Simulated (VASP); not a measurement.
# MoSeS in VASP: single point with PBEsol+D3(BJ)

Aim: the single point of MoSeS with PBEsol+D3(BJ).

Everything below comes from runs of VASP 6.6.1. Logs are shortened: lines on timing, memory, paths and dates and some standing lists are left out, and cuts for length are marked.

## Step 1: The cell of the first run

The cell holds a slab with vacuum, 3 atoms: a = 3.203 Å, b = 3.203 Å, c = 25.980 Å, α = 90.00°, β = 90.00°, γ = 120.00°.

## Step 2: Single point, PBEsol+D3(BJ)

INCAR reads:

```
SYSTEM = MoSeS
PREC = Accurate ; ENCUT = 400
EDIFF = 1E-6 ; ISMEAR = 0
SIGMA = 0.04 ; LREAL = .False.
LASPH = .True. ; NELM = 120
ALGO = Normal ; ISIF = 2
LWAVE = .False. ; LCHARG = .False.
LDIPOL = .True. ; IDIPOL = 3
DIPOL = 0.5 0.5 0.360 ; GGA = PS
IVDW = 12 ; NBANDS = 20
GGA_COMPAT = .False. ; NELMDL = -8
```

KPOINTS reads:

```
regular mesh
0
Gamma
  12 12 1
  0 0 0
```

POSCAR reads:

```
MoSeS
1.0
    3.2029782152      0.0000000000      0.0000000000
   -1.6014891076      2.7738605021      0.0000000000
    0.0000000000      0.0000000000     25.9800000000
S Mo Se
1 1 1
Direct
    0.6666666667      0.3333333333      0.2992045572
    0.3333333333      0.6666666667      0.3577551090
    0.6666666667      0.3333333333      0.4228090119
```

Potentials or basis: VASP PAW PBE potentials, release 64 (S, Mo_sv, Se).

Launch:

```console
cat potpaw_PBE.64/S/POTCAR potpaw_PBE.64/Mo_sv/POTCAR potpaw_PBE.64/Se/POTCAR > POTCAR
mpirun -np 1 vasp_std > vasp.out
```

OUTCAR:

```text
SYSTEM = MoSeS
   PREC = Accurate
   ENCUT = 400
   EDIFF = 1E-6
   ISMEAR = 0
   LREAL = .False.
   LASPH = .True.
   NELM = 120
   ISIF = 2
   GGA = PS
   IVDW = 12
   NELMDL = -8
 IVDW          = 12

 ion  position               nearest neighbor table
   1  0.667  0.333  0.299-   2 2.39   2 2.39   2 2.39
   2  0.333  0.667  0.358-   1 2.39   1 2.39   1 2.39   3 2.51   3 2.51   3 2.51
   3  0.667  0.333  0.423-   2 2.51   2 2.51   2 2.51

  LATTYP: Found a hexagonal cell.
 ALAT       =     3.2029782152
 C/A-ratio  =     8.1112009681

  Lattice vectors:

 A1 = (   3.2029782152,   0.0000000000,   0.0000000000)
 A2 = (  -1.6014891076,   2.7738605021,   0.0000000000)
 A3 = (   0.0000000000,   0.0000000000,  25.9800000000)

Analysis of symmetry for initial positions (statically):
=====================================================================
 Subroutine PRICEL returns:
 Original cell was already a primitive cell.

 Routine SETGRP: Setting up the symmetry group for a
 hexagonal supercell.

 Subroutine GETGRP returns: Found  6 space group operations
 (whereof  6 operations were pure point group operations)
 out of a pool of 24 trial point group operations.

The static configuration has the point symmetry C_3v.

Analysis of symmetry for dynamics (positions and initial velocities):
=====================================================================
 Subroutine PRICEL returns:
 Original cell was already a primitive cell.

 Routine SETGRP: Setting up the symmetry group for a
 hexagonal supercell.

 Subroutine GETGRP returns: Found  6 space group operations
 (whereof  6 operations were pure point group operations)
 out of a pool of 24 trial point group operations.

The dynamic configuration has the point symmetry C_3v.

 Subroutine INISYM returns: Found  6 space group operations
 (whereof  6 operations are pure point group operations),
 and found     1 'primitive' translations

----------------------------------------------------------------------------------------

                                     Primitive cell

  volume of cell :     230.8223

  direct lattice vectors                    reciprocal lattice vectors
     3.202978215  0.000000000  0.000000000     0.312209429  0.180254198  0.000000000
    -1.601489108  2.773860502  0.000000000     0.000000000  0.360508396  0.000000000
     0.000000000  0.000000000 25.980000000     0.000000000  0.000000000  0.038491147

  length of vectors
     3.202978215  3.202978215 25.980000000     0.360508396  0.360508396  0.038491147

  position of ions in fractional coordinates (direct lattice)
     0.666666667  0.333333333  0.299204557
     0.333333333  0.666666667  0.357755109
     0.666666667  0.333333333  0.422809012

  ion indices of the primitive-cell ions
   primitive index   ion index
                 1           1
                 2           2
                 3           3

----------------------------------------------------------------------------------------

 KPOINTS: regular mesh

Automatic generation of k-mesh.
 Grid dimensions read from file:
 generate k-points for:   12   12    1

 Generating k-lattice:

  Cartesian coordinates                     Fractional coordinates (reciprocal lattice)
     0.026017452  0.015021183  0.000000000     0.083333333  0.000000000  0.000000000
     0.000000000  0.030042366  0.000000000     0.000000000  0.083333333  0.000000000
     0.000000000  0.000000000  0.038491147     0.000000000  0.000000000  1.000000000

  Length of vectors
     0.030042366  0.030042366  0.038491147

  Shift w.r.t. Gamma in fractional coordinates (k-lattice)
     0.000000000  0.000000000  0.000000000

 Subroutine IBZKPT returns following result:
 ===========================================

 Found     19 irreducible k-points:

 Following reciprocal coordinates:
            Coordinates               Weight
  0.000000  0.000000  0.000000      1.000000
  0.083333 -0.000000  0.000000      6.000000
  0.166667 -0.000000  0.000000      6.000000
  0.250000  0.000000  0.000000      6.000000
  0.333333 -0.000000  0.000000      6.000000
  0.416667  0.000000  0.000000      6.000000
[... 11 lines left out ...]
  0.333333  0.250000  0.000000     12.000000
  0.333333  0.333333  0.000000      2.000000
   k-points           NKPTS =     19   k-points in BZ     NKDIM =     19   number of bands    NBANDS=     20
   number of dos      NEDOS =    301   number of ions     NIONS =      3
   total plane-waves  NPLWV = 103680
   dimension x,y,z NGX =    24 NGY =   24 NGZ =  180
   dimension x,y,z NGXF=    48 NGYF=   48 NGZF=  360
   ions per type =               1   1   1
   NGX,Y,Z   is equivalent  to a cutoff of  12.46, 12.46, 11.52 a.u.
   NGXF,Y,Z  is equivalent  to a cutoff of  24.91, 24.91, 23.04 a.u.
 SYSTEM =  MoSeS
   PREC   = accura    normal or accurate (medium, high low for compatibility)
   ISTART =      0    job   : 0-new  1-cont  2-samecut
   ICHARG =      2    charge: 1-file 2-atom 10-const
   ISPIN  =      1    spin polarized calculation?
   LNONCOLLINEAR =      F non collinear calculations
   LSORBIT =      F    spin-orbit coupling
   LASPH  =      T    aspherical Exc in radial PAW
   ENCUT  =  400.0 eV  29.40 Ry    5.42 a.u.   5.22  5.22 42.37*2*pi/ulx,y,z
   NELM   =    120;   NELMIN=  2; NELMDL= -8     # of ELM steps
   EDIFF  = 0.1E-05   stopping-criterion for ELM
   LREAL  =      F    real-space projection
   EDIFFG = 0.1E-04   stopping-criterion for IOM
   NSW    =      0    number of steps for IOM
   IBRION =     -1    ionic relax: 0-MD 1-quasi-New 2-CG
   NFREE  =      0    steps in history (QN), initial steepest desc. (CG)
   ISIF   =      2    stress and relaxation
   ISYM   =      2    0-nonsym 1-usesym 2-fastsym
   POTIM  = 0.5000    time-step for ionic-motion
   TEBEG  =    0.0;   TEEND  =   0.0 temperature during run
   PSTRESS=    0.0 pullay stress
   NELECT =      26.0000    total number of electrons
   NUPDOWN=      -1.0000    fix difference up-down
   EMIN   =  10.00;   EMAX   =-10.00  energy-range for DOS
   EFERMI =   0.00;   METHOD = LEGACY
   ISMEAR =     0;   SIGMA  =   0.04  broadening in eV -4-tet -1-fermi 0-gaus
   EFERMI_NEDOS =   21; number of points for ismear=-14 and -15
   IALGO  =     38    algorithm
   IMIX   =      4    mixing-type and parameters
     AMIX     =   0.40;   BMIX     =  1.00
     AMIX_MAG =   1.60;   BMIX_MAG =  1.00
  volume/ion in A,a.u.               =      76.94       519.22
  Fermi-wavevector in a.u.,A,eV,Ry     =   0.790630  1.494074  8.504948  0.625096
  Thomas-Fermi vector in A             =   1.896010
   LORBIT       =      0    0 simple, 1 ext, 2 COOP (PROOUT), +10 PAW based schemes
   GGA     = PS    functional components
   LHFCALC =     F    Hartree Fock is set to
   AEXX    =    0.0000 exact exchange contribution
   IVDW    =    12    specifies the selected vdW correction
   LEPSILON=     F    determine dielectric tensor
   LRPA    =     F    only Hartree local field effects (RPA)
 non-spin polarized calculation
 Gauss-broadening in eV      SIGMA  =   0.04
  energy-cutoff  :      400.00
  volume of cell :      230.82
 maximum number of plane-waves:      4224
 NGX is ok and might be reduce to    24
   NGX = 11   NGY = 11   NGZ = 85

 dipolmoment           0.000000      0.000000      0.000015 electrons x Angstroem

 number of electron      26.0000000 magnetization

 dipolmoment           0.000000      0.000000     -0.034335 electrons x Angstroem

 Free energy of the ion-electron system (eV)
  ---------------------------------------------------
  ext. energy  EPLUGINS =         0.00000000
  ---------------------------------------------------
  free energy    TOTEN  =       -22.47935221 eV

  energy without entropy =      -22.47935221  energy(sigma->0) =      -22.47935221

 E-fermi :  -2.5443     XC(G=0):  -3.0482

 val. band max:       -2.7250458548   @ k =   0.3333   0.3333   0.0000
 cond. band min:      -1.0292551785   @ k =   0.3333   0.3333   0.0000
 fundamental gap:      1.6957906763
 Fermi energy:        -2.5442583465

 k-point     1 :       0.0000    0.0000    0.0000
  band No.  band energies     occupation
      1     -63.3755      2.00000
      2     -37.5961      2.00000
      3     -37.3549      2.00000
      4     -37.3549      2.00000
      5     -17.1053      2.00000
      6     -15.7169      2.00000
[... 12 lines left out ...]
     19       2.9201      0.00000
     20       2.9631      0.00000

 k-point     2 :       0.0833   -0.0000    0.0000
  band No.  band energies     occupation
      1     -63.3731      2.00000
      2     -37.5911      2.00000
      3     -37.3795      2.00000
      4     -37.3604      2.00000
      5     -17.0007      2.00000
      6     -15.6660      2.00000
[... 12 lines left out ...]
     19       3.0932      0.00000
     20       3.1077      0.00000

 k-point     3 :       0.1667   -0.0000    0.0000
  band No.  band energies     occupation
      1     -63.3667      2.00000
      2     -37.5775      2.00000
      3     -37.4460      2.00000
      4     -37.3756      2.00000
      5     -16.7016      2.00000
      6     -15.5212      2.00000
[... 12 lines left out ...]
     19       3.4999      0.00000
     20       3.5152      0.00000

 k-point     4 :       0.2500    0.0000    0.0000
  band No.  band energies     occupation
      1     -63.3578      2.00000
      2     -37.5588      2.00000
      3     -37.5357      2.00000
      4     -37.3964      2.00000
      5     -16.2536      2.00000
      6     -15.3073      2.00000
[... 314 lines left out ...]
 k-point    18 :       0.3333    0.2500    0.0000
  band No.  band energies     occupation
      1     -63.3369      2.00000
      2     -37.6504      2.00000
      3     -37.5405      2.00000
      4     -37.5147      2.00000
      5     -14.9392      2.00000
      6     -14.6532      2.00000
[... 12 lines left out ...]
     19       5.2402      0.00000
     20       6.3633      0.00000

 k-point    19 :       0.3333    0.3333    0.0000
  band No.  band energies     occupation
      1     -63.3357      2.00000
      2     -37.6242      2.00000
      3     -37.5817      2.00000
      4     -37.5121      2.00000
      5     -14.8571      2.00000
      6     -14.6015      2.00000
[... 12 lines left out ...]
     19       4.4863      0.00000
     20       6.7402      0.00000

------------------------ aborting loop because EDIFF is reached ----------------------------------------

 vacuum level on the upper side and lower side of the slab       (xc-potential included)        -0.349         0.335

 Edisp (eV)   -0.79825

 E8    (eV) :    -0.5346

  FORCE on cell =-STRESS in cart. coord.  units (eV):
  Direction    XX          YY          ZZ          XY          YZ          ZX
  --------------------------------------------------------------------------------------
  -------------------------------------------------------------------------------------
  Total      -0.74725    -0.74725     0.10682     0.00000    -0.00000     0.00000
  in kB      -5.18679    -5.18679     0.74145     0.00000    -0.00000     0.00000
  external pressure =       -3.21 kB  Pullay stress =        0.00 kB

 VOLUME and BASIS-vectors are now :
 -----------------------------------------------------------------------------
  energy-cutoff  :      400.00
  volume of cell :      230.82
      direct lattice vectors                 reciprocal lattice vectors
     3.202978215  0.000000000  0.000000000     0.312209429  0.180254198  0.000000000
    -1.601489108  2.773860502  0.000000000     0.000000000  0.360508396  0.000000000
     0.000000000  0.000000000 25.980000000     0.000000000  0.000000000  0.038491147

 POSITION                                       TOTAL-FORCE (eV/Angst)
 -----------------------------------------------------------------------------------
      1.60149      0.92462      7.77333        -0.000000     -0.000000     -0.022184
     -0.00000      1.84924      9.29448         0.000000      0.000000     -0.090399
      1.60149      0.92462     10.98458         0.000000     -0.000000      0.112583
 -----------------------------------------------------------------------------------
    total drift:                                0.000000     -0.000000     -0.000192

  FREE ENERGIE OF THE ION-ELECTRON SYSTEM (eV)
  ---------------------------------------------------
  free  energy   TOTEN  =       -23.2776008391 eV

  energy  without entropy=      -23.2776008391  energy(sigma->0) =      -23.27760084

 vacuum level on the upper side and lower side of the slab         2.594         3.294
```

Wall time 2.2 min (1 thread of Intel Xeon (Emerald Rapids), shared host); peak memory 0.33 GiB.

Results:

| Item | Value |
| --- | --- |
| Free energy | -23.2776 eV |
| Largest force | 0.113 eV/Å |
| Band gap on the k mesh | 1.70 eV |
| Dispersion energy per atom | -0.266 eV |

Forces in eV/Å, atoms in the order of the input:
```
S    0.000  0.000 -0.022
Mo   0.000  0.000 -0.090
Se   0.000  0.000  0.113
```

Caveat: the PAW data sets were made with another functional, which shifts forces and pressure a little.
